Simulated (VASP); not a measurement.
A run of VASP 6.6.1 is set up as follows.

INCAR

```
SYSTEM = MgZr2O3
  PREC = Accurate
  ENCUT = 600
  EDIFF = 1E-6
  ISMEAR = 0
  SIGMA = 0.15
  LREAL = .FALSE.
  LASPH = .TRUE.
  NELM = 120
  ALGO = Normal
  ISIF = 2
  LWAVE = .FALSE.
  LCHARG = .FALSE.
  GGA = PE
  NBANDS = 31
  GGA_COMPAT = .FALSE.
```

Contents of KPOINTS:

```
regular mesh
0
G
  3 3 3
  0 0 0
```

The input POSCAR:

```
MgZr2O3
1.0
    4.4032876117      0.0000000000      0.0000000000
    0.0000000000      4.4032876117      0.0000000000
    0.0000000000      0.0000000000      4.2614639198
Mg Zr O
1 2 3
Direct
    0.5000000000      0.5000000000      0.0000000000
    0.0000000000      0.5000000000      0.5000000000
    0.5000000000      0.0000000000      0.5000000000
    0.0000000000      0.5000000000      0.0000000000
    0.0000000000      0.0000000000      0.5000000000
    0.5000000000      0.0000000000      0.0000000000
```

Potentials or basis: VASP PAW PBE potentials, release 64 (Mg, Zr_sv, O).

Run with:

```bash
$ cat potpaw_PBE.64/Mg/POTCAR potpaw_PBE.64/Zr_sv/POTCAR potpaw_PBE.64/O/POTCAR > POTCAR
$ mpirun -np 1 vasp_std > vasp.out
```

Q: Predict the pressure.

A: -0.1 GPa.

Q: What does it give for the band gap on the k mesh?

A: Zero (bands 22 and 23 overlap by 0.16 eV).

Stress tensor (GPa, compression positive):
```
-0.17  0.00  0.00
 0.00 -0.17  0.00
 0.00  0.00  0.07
```

Caveat: the k points lie up to 0.49 Å⁻¹ apart.

Timing: the PBE single point behind this (6 atoms in its input) took 24 s of wall time on one MPI rank of Intel Xeon 8481C. The host was shared, so the time is rough.
